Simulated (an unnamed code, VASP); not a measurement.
# One calculation of SrAg3, two programs

The input INCAR:

```
SYSTEM = SrAg3
ALGO = Fast
EDIFF = 1E-7
EDIFFG = -0.01
ENCUT = 600
GGA = PE
IBRION = 2
ISIF = 3
ISMEAR = 0
LASPH = .TRUE.
LCHARG = .FALSE.
LREAL = .FALSE.
LWAVE = .FALSE.
NELM = 80
NSW = 100
PREC = Accurate
SIGMA = 0.1
```

Contents of KPOINTS:

```
k-points
0
G
  10 10 10
  0 0 0
```

The input POSCAR:

```
SrAg3
1.0
    4.4675168491      0.0000000000      0.0000000000
    0.0000000000      4.4675168491      0.0000000000
    0.0000000000      0.0000000000      4.4675168491
Sr Ag
1 3
Direct
    0.0000000000      0.0000000000      0.0000000000
    0.0000000000      0.5000000000      0.5000000000
    0.5000000000      0.0000000000      0.5000000000
    0.5000000000      0.5000000000      0.0000000000
```

Input for the unnamed code:

```yaml
crystal:
  lattice:
    - [4.4675168491, 0.0, 0.0]
    - [0.0, 4.4675168491, 0.0]
    - [0.0, 0.0, 4.4675168491]
  atoms:
    - { symbol: Sr, position: [0.0, 0.0, 0.0] }
    - { symbol: Ag, position: [0.0, 0.5, 0.5] }
    - { symbol: Ag, position: [0.5, 0.0, 0.5] }
    - { symbol: Ag, position: [0.5, 0.5, 0.0] }
basis:
  ecutwfc: 420
kpoints:
  mp_grid: { grid: [10, 10, 10] }
hamiltonian:
  xc: pbe
scf:
  occupations: { method: gaussian, width: 0.1 }
  initial_density: { chi_scale: 0.3 }
output:
  forces: true
  eigenvalues: true
  stress: true
relax:
  adjacent_minimum: "off"
  f_tol: 0.01
  max_steps: 80
  cell: { stress_tol: 0.05 }
```

Alike in both runs: task relaxation of cell and atoms; functional PBE; k mesh 10 × 10 × 10; occupations gaussian, width 0.1 eV; no spin polarisation.

```csv
,VASP,unnamed code
version,VASP 6.6.1,unnamed code
potentials or method,"VASP PAW PBE potentials, release 64 (Sr_sv, Ag)","scalar-relativistic, plane waves, PAW"
plane-wave cutoff (eV),600,420
valence electrons in the cell,43,67
```

VASP gave:

```
gap on the k mesh at the Fermi level, each at its own relaxed structure (eV)  : none
relaxed volume (Å³/atom)                                                      : 23.93
relaxed length of the cell vector where the two differ most in proportion (Å) : 4.575
```

What did the unnamed code give for the same quantities?

gap on the k mesh at the Fermi level, each at its own relaxed structure (eV): none; relaxed volume (Å³/atom): 23.90; relaxed length of the cell vector where the two differ most in proportion (Å): 4.572.

A gap of «none» marks a metal or a gap that the smearing closes. VASP's potentials hold 43 valence electrons a cell and the unnamed code's 67, so a difference there can come from the potentials and not from the codes.

How long it took:

- unnamed code: 64 s of wall time on 1 thread of an Arm Neoverse V1, started by `dft run input.yaml --threads 1 --pin off --max-ram 2560MiB --backend cpu --events-out ev --progress --plain --runs-dir out`.

Each time is that of a single run on a host shared with other jobs, which can slow it. The unnamed code's time covers its whole relaxation, of 5 steps. The unnamed code was a development build. These times show the scale of the cost.
